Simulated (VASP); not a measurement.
# In2SbAs (P-4m2) in VASP: a series of runs, part 3 of 3

VASP 6.6.1. The steps go on from the part before.

**6. Single point, PBE (33.99 Å³/atom)**

This run uses another cell than the first one, of 33.99 Å³/atom.

INCAR

```
ALGO     = Normal         # electronic algorithm
EDIFF    = 1E-7           # SCF threshold, eV
ENCUT    = 520            # plane-wave cutoff, eV
GGA      = PE             # functional
ISIF     = 2              # what is computed and relaxed
ISMEAR   = -1             # smearing method
LASPH    = True           # aspherical terms in the spheres
LCHARG   = True           # write CHGCAR
LELF     = True           # ELF
LREAL    = False          # projectors in reciprocal space
LVHAR    = True         
LWAVE    = False          # write WAVECAR
NBANDS   = 26             # bands
NELM     = 80             # most SCF steps
PREC     = Accurate       # precision mode
SIGMA    = 0.02           # smearing width, eV
```

KPOINTS

```
k-points
0
Gamma
  6 6 4
```

POSCAR

```
In2SbAs
1.0
    4.5844496254      0.0000000000      0.0000000000
    0.0000000000      4.5844496254      0.0000000000
    0.0000000000      0.0000000000      6.4685732994
As In Sb
1 2 1
Direct
    0.0000000000      0.0000000000      0.0000000000
    0.0000000000      0.5000000000      0.7665304163
    0.5000000000      0.0000000000      0.2334695837
    0.5000000000      0.5000000000      0.5000000000
```

Potentials or basis: VASP PAW PBE potentials, release 64 (As, In_d, Sb).

The run is started by

```console
> cat potpaw_PBE.64/As/POTCAR potpaw_PBE.64/In_d/POTCAR potpaw_PBE.64/Sb/POTCAR > POTCAR
> mpirun -np 1 vasp_std > vasp.out
```

OUTCAR:

```text
EDIFF = 1E-7
   ENCUT = 520
   GGA = PE
   ISIF = 2
   ISMEAR = -1
   LASPH = True
   LREAL = False
   NELM = 80
   PREC = Accurate

 ion  position               nearest neighbor table
   1  0.000  0.000  0.000-   2 2.75   3 2.75   2 2.75   3 2.75
   2  0.000  0.500  0.767-   1 2.75   1 2.75   4 2.87   4 2.87
   3  0.500  0.000  0.233-   1 2.75   1 2.75   4 2.87   4 2.87
   4  0.500  0.500  0.500-   2 2.87   3 2.87   3 2.87   2 2.87

  LATTYP: Found a simple tetragonal cell.
[... 893 lines left out ...]

  FORCE on cell =-STRESS in cart. coord.  units (eV):
  Direction    XX          YY          ZZ          XY          YZ          ZX
  --------------------------------------------------------------------------------------
  -------------------------------------------------------------------------------------
  Total       -0.9824955     -0.9824955     -0.9776794      0.0000000      0.0000000      0.0000000
  in kB      -11.5786585    -11.5786585    -11.5219005      0.0000000      0.0000000      0.0000000
  external PRESSURE =     -11.5597392 kB  Pullay stress =       0.0000000 kB

 VOLUME and BASIS-vectors are now :
 -----------------------------------------------------------------------------
  energy-cutoff  :      520.00
  volume of cell :      135.95
      direct lattice vectors                 reciprocal lattice vectors
     4.584449625  0.000000000  0.000000000     0.218128692  0.000000000  0.000000000
     0.000000000  4.584449625  0.000000000     0.000000000  0.218128692  0.000000000
     0.000000000  0.000000000  6.468573299     0.000000000  0.000000000  0.154593595

 POSITION                                       TOTAL-FORCE (eV/Angst)
 -----------------------------------------------------------------------------------
      0.00000      0.00000      0.00000         0.000000      0.000000      0.000000
      0.00000      2.29222      4.95836         0.000000      0.000000     -0.021913
      2.29222      0.00000      1.51022        -0.000000      0.000000      0.021913
      2.29222      2.29222      3.23429         0.000000     -0.000000      0.000000
 -----------------------------------------------------------------------------------
    total drift:                                0.000000     -0.000000     -0.000000

  FREE ENERGIE OF THE ION-ELECTRON SYSTEM (eV)
  ---------------------------------------------------
  free  energy   TOTEN  =       -14.5614243443 eV

  energy  without entropy=      -14.5609091510  energy(sigma->0) =      -14.56116675
```

OSZICAR:

```text
N       E                     dE             d eps       ncg     rms          rms(c)
DAV:   1     0.281935645255E+03    0.28194E+03   -0.16095E+04  1560   0.144E+03
DAV:   2     0.117647313282E+02   -0.27017E+03   -0.26311E+03  1620   0.349E+02
DAV:   3    -0.138859015807E+02   -0.25651E+02   -0.25374E+02  2004   0.121E+02
DAV:   4    -0.148588784826E+02   -0.97298E+00   -0.97011E+00  1852   0.262E+01
DAV:   5    -0.149042858600E+02   -0.45407E-01   -0.45402E-01  2466   0.526E+00    0.532E+00
DAV:   6    -0.145751289462E+02    0.32916E+00   -0.59584E-01  2156   0.896E+00    0.302E+00
DAV:   7    -0.145592100384E+02    0.15919E-01   -0.28380E-01  2298   0.298E+00    0.905E-01
DAV:   8    -0.145597314720E+02   -0.52143E-03   -0.26185E-02  2092   0.159E+00    0.300E-01
DAV:   9    -0.145606664808E+02   -0.93501E-03   -0.39218E-03  2046   0.520E-01    0.161E-01
DAV:  10    -0.145612516473E+02   -0.58517E-03   -0.78835E-04  1692   0.132E-01    0.727E-02
DAV:  11    -0.145614050226E+02   -0.15338E-03   -0.15295E-04  1996   0.644E-02    0.172E-02
DAV:  12    -0.145614170820E+02   -0.12059E-04   -0.24268E-05  1936   0.372E-02    0.122E-02
DAV:  13    -0.145614237717E+02   -0.66898E-05   -0.14886E-05  1634   0.217E-02    0.358E-03
DAV:  14    -0.145614243781E+02   -0.60632E-06   -0.80587E-07  1884   0.459E-03    0.538E-03
DAV:  15    -0.145614243443E+02    0.33795E-07   -0.11791E-07  1386   0.199E-03
   1 F= -.14561424E+02 E0= -.14561167E+02  d E =-.515193E-03
```

Wall time 2.9 min (1 thread of Intel Xeon 8259CL, shared host); peak memory 0.3 GiB.

What came out:

```yaml
Free_energy: -14.5614 eV
Pressure: -1.2 GPa
Largest_force: 0.022 eV/Å
Band_gap_on_the_k_mesh: zero (filled and empty bands touch)
```

Forces on the atoms (eV/Å):
```
As   0.000  0.000  0.000
In   0.000  0.000 -0.022
In   0.000  0.000  0.022
Sb   0.000  0.000  0.000
```

Caveat: semilocal functionals underestimate gaps, so a narrow gap can read as zero; spin-orbit coupling is left out, which moves the levels of the heavy elements.

**7. Overview**

```tsv
cell	gap on the mesh (eV)	pressure (GPa)	largest force (eV/Å)
a = 4.447, b = 4.447, c = 6.274 Å, 4 atoms	none	3.0	0.03
a = 4.482, b = 4.482, c = 6.333 Å, 4 atoms	none	1.7	0.01
a = 4.494, b = 4.494, c = 6.340 Å, 4 atoms	none	1.4	0.01
a = 4.540, b = 4.540, c = 6.405 Å, 4 atoms	none	0.0	0.01
a = 4.584, b = 4.584, c = 6.469 Å, 4 atoms	none	-1.2	0.02
```

Alike in all rows: task single point; level PBE; potentials or basis VASP PAW PBE potentials, release 64 (As, In_d, Sb); no spin polarisation; k mesh 6 × 6 × 4; cutoff (eV) 520; smearing fermi-dirac 0.02 eV.

Caveats: semilocal functionals underestimate gaps, so a narrow gap can read as zero; spin-orbit coupling is left out, which moves the levels of the heavy elements; the cell stands under pressure (at least some runs).

Absolute energies hang on the potentials; compare differences alone.
